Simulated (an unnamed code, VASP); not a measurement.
**One calculation of HfRu5, two programs**

```
Hf Ru
1.0
     0.00000    3.66936    3.66936
     3.66936    0.00000    3.66936
     3.66936    3.66936    0.00000
Hf Ru
1 5
Direct
  0.00000 0.00000 0.00000
  0.61927 0.61927 0.61927
  0.61927 0.61927 0.14220
  0.61927 0.14220 0.61927
  0.14220 0.61927 0.61927
  0.25000 0.25000 0.25000
```

Alike in both runs: task single point; functional PBE; k mesh 4 × 4 × 4; occupations gaussian, width 0.1 eV; no spin polarisation.

|  | VASP | unnamed code |
| --- | --- | --- |
| version | VASP 6.6.1 | unnamed code |
| potentials or method | VASP PAW PBE potentials, release 64 (Hf_pv, Ru_pv) | scalar-relativistic, plane waves, PAW |
| plane-wave cutoff (eV) | 520 | 420 |
| valence electrons in the cell | 80 | 106 |

|  | VASP | unnamed code | unnamed code less VASP |
| --- | --- | --- | --- |
| gap on the k mesh at the Fermi level (eV) | none | none | - |
| pressure (GPa) | -10.8 | -10.5 | +0.30 |
| rms of the force components (eV/Å) | 1.064 | 1.035 | -0.0290 |

Atom by atom the forces differ by 0.029 eV/Å (rms over components). A gap of «none» marks a metal or a gap that the smearing closes. With one functional, cell and mesh, what is left measures potentials, basis and numerics. VASP's potentials hold 80 valence electrons a cell and the unnamed code's 106, so a difference there can come from the potentials and not from the codes.

The k mesh is coarse, so the values compare programs but aren't converged. Neither program's run includes spin-orbit coupling.

How long it took:

- unnamed code: 1.3 s of wall time on 1 thread of an AMD EPYC 9R45 (Zen 5), started by `dft run input.yaml --threads 1 --pin off --max-ram 2560MiB --backend cpu --events-out ev --progress --plain --runs-dir out`.

Each run was timed once on a shared host, so it is rough. A run may also have computed things that aren't shown. The unnamed code was a development build. These times show the scale of the cost.
